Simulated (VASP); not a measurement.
Write the native input for VASP 6.6.1 that does the following.

```
Task                   : single point
Functional             : r2SCAN
Potentials or basis    : VASP PAW PBE potentials, release 64 (Mo_sv, Te)
Cutoff                 : 520 eV
k mesh                 : 4 × 4 × 6
Occupations            : fermi-dirac, width 0.02 eV
Spin                   : no spin polarisation
Dipole correction      : no
Further INCAR settings : ALGO = Normal; EDIFF = 1e-06; NBANDS = 35
```

The system is Te2Mo.

```
CELL_PARAMETERS angstrom
6.64198 0.00000 0.00000
0.00000 6.64198 0.00000
0.00000 0.00000 3.62748
ATOMIC_POSITIONS crystal
Mo 0.00000 0.00000 0.00000
Mo 0.50000 0.50000 0.50000
Te 0.28632 0.28632 0.00000
Te 0.21368 0.78632 0.50000
Te 0.78632 0.21368 0.50000
Te 0.71368 0.71368 0.00000
```

One way to write it, as run:

POSCAR

```
Te2Mo
1.0
    6.6419834218      0.0000000000      0.0000000000
    0.0000000000      6.6419834218      0.0000000000
    0.0000000000      0.0000000000      3.6274815994
Mo Te
2 4
Direct
    0.0000000000      0.0000000000      0.0000000000
    0.5000000000      0.5000000000      0.5000000000
    0.2863161999      0.2863161999      0.0000000000
    0.2136838001      0.7863161999      0.5000000000
    0.7863161999      0.2136838001      0.5000000000
    0.7136838001      0.7136838001      0.0000000000
```

INCAR.step1

```
SYSTEM = Te2Mo
PREC     = Accurate       ! precision mode
ENCUT    = 520            ! plane-wave cutoff, eV
ISMEAR   = -1             ! smearing method
SIGMA    = 0.02           ! smearing width, eV
LREAL    = .FALSE.        ! projectors in reciprocal space
LASPH    = .TRUE.         ! aspherical terms in the spheres
NELM     = 100            ! most SCF steps
NBANDS   = 35             ! bands
GGA      = PE             ! functional
ALGO     = Normal         ! electronic algorithm
EDIFF    = 1E-4           ! SCF threshold, eV
LWAVE    = .TRUE.         ! write WAVECAR
LCHARG   = .FALSE.        ! write CHGCAR
```

INCAR.step2

```
SYSTEM = Te2Mo
PREC     = Accurate       ! precision mode
ENCUT    = 520            ! plane-wave cutoff, eV
EDIFF    = 1E-6           ! SCF threshold, eV
ISMEAR   = -1             ! smearing method
SIGMA    = 0.02           ! smearing width, eV
LREAL    = .FALSE.        ! projectors in reciprocal space
LASPH    = .TRUE.         ! aspherical terms in the spheres
NELM     = 100            ! most SCF steps
ALGO     = Normal         ! electronic algorithm
ISIF     = 2              ! what is computed and relaxed
LWAVE    = .FALSE.        ! write WAVECAR
LCHARG   = .TRUE.         ! write CHGCAR
METAGGA  = R2SCAN         ! meta-GGA
LMIXTAU  = .TRUE.       
LELF     = .TRUE.         ! ELF
LVHAR    = .TRUE.       
NBANDS   = 35             ! bands
ISTART   = 1
```

KPOINTS

```
regular mesh
0
G
  4 4 6
  0 0 0
```

Potentials or basis: VASP PAW PBE potentials, release 64 (Mo_sv, Te).

The run is started by

```console
$ cat potpaw_PBE.64/Mo_sv/POTCAR potpaw_PBE.64/Te/POTCAR > POTCAR
$ cp INCAR.step1 INCAR
$ mpirun -np 1 vasp_std > vasp.out
$ cp INCAR.step2 INCAR
$ mpirun -np 1 vasp_std > vasp.out
```

It gave:

```
Pressure               : 0.0 GPa
Largest force          : 0.008 eV/Å
Band gap on the k mesh : zero (bands 26 and 27 overlap by 0.62 eV)
```

Caveat: the structure was generated, so it needn't be the stable form of Te2Mo; the PAW data sets were made with another functional, which shifts forces and pressure a little; spin-orbit coupling is left out, which moves the levels of the heavy elements.

Run time: 6.3 min on 1 thread of AMD EPYC 9755 128-Core Processor (shared host), peak memory 0.3 GiB.
